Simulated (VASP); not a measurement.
Input of a VASP 6.6.1 run:

File INCAR:

```
PREC     = Accurate       # precision mode
ENCUT    = 520            # plane-wave cutoff, eV
EDIFF    = 1E-6           # SCF threshold, eV
ISMEAR   = -1             # smearing method
SIGMA    = 0.01           # smearing width, eV
LREAL    = Auto         
LASPH    = True           # aspherical terms in the spheres
NELM     = 200            # most SCF steps
ALGO     = Normal         # electronic algorithm
ISIF     = 2              # what is computed and relaxed
LWAVE    = False          # write WAVECAR
LCHARG   = False          # write CHGCAR
ISPIN    = 2              # spin polarisation
MAGMOM   = 0.02 0 0 0 0 0.01 0 0.01 0.03 0.01 0 0 0.17 0 0 0 0.05 0 0 0 0 0 0 0.01 0 0 0.01 0.01 0.01 0.01 0.01 # initial moments
LORBIT   = 11             # projections on sites
NUPDOWN  = 1.0            # fixed moment
GGA      = PE             # functional
NBANDS   = 86             # bands
GGA_COMPAT= False
```

Contents of KPOINTS:

```
Automatic mesh
0
Gamma
  1 1 1
  0.25 0.25 0.25
```

The input POSCAR:

```
B16N15
1.0
   -3.6241103800      3.6241103800     -3.6241103800
    3.6241103800      3.6241103800      3.6241103800
    3.6241103800     -3.6241103800     -3.6241103800
B N
16 15
Direct
    0.0159988229      0.0070242066      0.0076018656
   -0.0045882984      0.2513542372      0.7469662113
   -0.0028751884      0.5004341231      0.4997666489
    0.0207390206      0.7608867310      0.2593022567
    0.2494608070      0.0038627411      0.7434046476
    0.3042870896      0.2918610056      0.5432429737
    0.2492614477      0.4903575812      0.2503477833
    0.2398729368      0.7408444331     -0.0102615528
    0.4882576176     -0.0201597061      0.4792446471
    0.4972886615      0.2380195164      0.2243168432
    0.5038189538      0.5051875655      0.0085405787
    0.5017650704      0.7601894565      0.7497479975
    0.7368361391      0.0026805199      0.2496736868
    0.7510016844      0.2556586039     -0.0044532308
    0.7232098985      0.5038410282      0.7509931306
    0.7514782152      0.7510008567      0.5026770184
    0.0983958717      0.0311905511      0.2885893062
   -0.0008636602      0.2477631490      0.0002124659
   -0.0167906034      0.4930994955      0.7406112724
    0.0011034432      0.7530534983      0.4995661860
    0.2510987262     -0.0050849721     -0.0141038751
    0.2554075078      0.2608371161      0.7615762796
    0.2546728447      0.5087907946      0.5067322204
    0.2495703511      0.7307012542      0.2397718085
    0.4983348493      0.0092007407      0.7411015997
    0.5015243217      0.4947983952      0.2577447710
    0.5004448844      0.7535252003      0.0000863660
    0.7471136958     -0.0011645617      0.4951074365
    0.7497502049      0.2493174615      0.2450729715
    0.7555749447      0.5134715295      0.0103301213
    0.7539614453      0.7621198613      0.7589079006
```

Potentials or basis: VASP PAW PBE potentials, release 64 (B, N).

Launch:

```console
$ cat potpaw_PBE.64/B/POTCAR potpaw_PBE.64/N/POTCAR > POTCAR
$ mpirun -np 1 vasp_std > vasp.out
```

Question: What does it give for the pressure?

Answer: 0.0 GPa.

Question: Estimate the largest force.

Answer: 5.525 eV/Å.

Stress tensor (GPa, compression positive):
```
10.61 -1.57  1.30
-1.57 -4.78  3.19
 1.30  3.19 -5.87
```

Caveat: the k points lie up to 1.23 Å⁻¹ apart, too coarse for converged energies, forces and pressures; the total moment is fixed, so each spin has its own Fermi level and the state may be an excited one.

Cost: the PBE single point behind this (31 atoms in its input) took 1.7 min on one MPI rank of Intel Xeon (Emerald Rapids). The host was shared with other jobs.
